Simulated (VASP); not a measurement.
Lu:

```
Lu
1.0
     0.00000    3.37000    3.37000
     3.37000    0.00000    3.37000
     3.37000    3.37000    0.00000
Lu
2
Direct
  0.00000 0.00000 0.00000
  0.25000 0.25000 0.25000
```

This isn't the form of Lu at room conditions, which is hcp.

| Quantity | Value |
| --- | --- |
| Program | VASP 6.6.1 |
| Task | relaxation of cell and atoms |
| Functional | PBE |
| Potentials or basis | VASP PAW PBE potentials, release 64 (Lu) |
| Cutoff | 600 eV |
| k mesh | 6 × 6 × 6 |
| Occupations | methfessel-paxton, width 0.1 eV |
| Spin | no spin polarisation |

At the start: pressure 4.4 GPa; volume 38.27 Å³/atom.

Q: How do energy, volume and symmetry change on relaxing?

A: Over 3 steps the energy falls by 142.0 meV/atom and the volume is 51.19 Å³/atom (+33.8 %); space group Fd-3m (No. 227, to 0.1 Å) before and after.

The path:
```csv
step,energy change (eV),largest force (eV/Å),pressure (GPa),volume (Å³)
1,0.0000,0.0000,4.43,76.55
2,-0.2245,0.0000,1.57,88.89
3,-0.2841,0.0000,0.05,102.38
```

Final structure:
```
CELL_PARAMETERS angstrom
0.00000 3.71306 3.71306
3.71306 0.00000 3.71306
3.71306 3.71306 0.00000
ATOMIC_POSITIONS crystal
Lu 0.00000 0.00000 0.00000
Lu 0.25000 0.25000 0.25000
```

Caveat: the volume moved by over 15 % at a fixed basis, so the end points are rough.

Cost: the PBE cell relaxation behind this (2 atoms in its input) needed 3.6 min of wall time on one MPI rank of Intel Xeon 8481C. Launch command: `mpirun -np 1 vasp_std > vasp.out`. The host was shared, so the time is rough.
